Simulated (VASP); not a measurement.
AlNi: elastic constants with LDA

AlNi:

```xyz
2
Lattice="2.8225 0.0000 0.0000 0.0000 2.8225 0.0000 0.0000 0.0000 2.8225" Properties=species:S:1:pos:R:3 pbc="T T T"
Al    0.0000    0.0000    0.0000
Ni    1.4112    1.4112    1.4112
```

| Item | Value |
| --- | --- |
| Program | VASP 6.6.1 |
| Task | elastic constants |
| Functional | LDA |
| Potentials or basis | VASP PAW LDA potentials, release 64 (Al, Ni) |
| Cutoff | 600 eV |
| k mesh | 16 × 16 × 16 |
| Occupations | fermi-dirac, width 0.05 eV |
| Spin | no spin polarisation |
| Dipole correction | no |
| Ions in elastic constants | relaxed |
| Further INCAR settings | ALGO = Normal; EDIFF = 1e-08; IBRION = 6; POTIM = 0.015; NSW = 1; ISIF = 3 |

The elastic constants C11, C12, C44 are 265, 160, 136 GPa. The voigt bulk modulus is 195 GPa and the highest phonon frequency at Γ, LO-TO splitting left out is 316 cm⁻¹.

Phonon frequencies in cm⁻¹ (negative: imaginary):
```
              q point        frequencies
(0.000, 0.000, 0.000)  0 0 0 316 316 316
```

Elastic tensor in Voigt notation (GPa, in the Cartesian axes of the cell as first typed):
```
265 160 160   0   0   0
160 265 160   0   0   0
160 160 265   0   0   0
  0   0   0 136   0   0
  0   0   0   0 136   0
  0   0   0   0   0 136
```

Clamped-ion elastic tensor (GPa):
```
265 160 160   0   0   0
160 265 160   0   0   0
160 160 265   0   0   0
  0   0   0 136   0   0
  0   0   0   0 136   0
  0   0   0   0   0 136
```

It took 7.9 min on 1 thread of Intel(R) Xeon(R) 6975P-C (Granite Rapids) (shared host), peak memory 0.68 GiB.

On the elastic constants: the cell is under a pressure of 2.3 GPa, the mean of the first three numbers on OUTCAR's first "in kB" line. By convention, VASP's IBRION = 6 tables give the curvature of the energy in logarithmic strain, while the moduli and stability follow from the slopes of stress against strain. In a stressed cell the two differ by the pressure in the nine constants of the upper-left block (C11, C12, …, C33). So 2.3 GPa was added to those nine, and the others, such as C44, are unchanged. That makes C11 265 GPa in place of 263, and the Voigt bulk modulus 195 GPa in place of 193.

Caveat: the cell is under stress, which shifts elastic constants. Spin polarisation is off, so any magnetic state and its effect on volume and gap are missing.
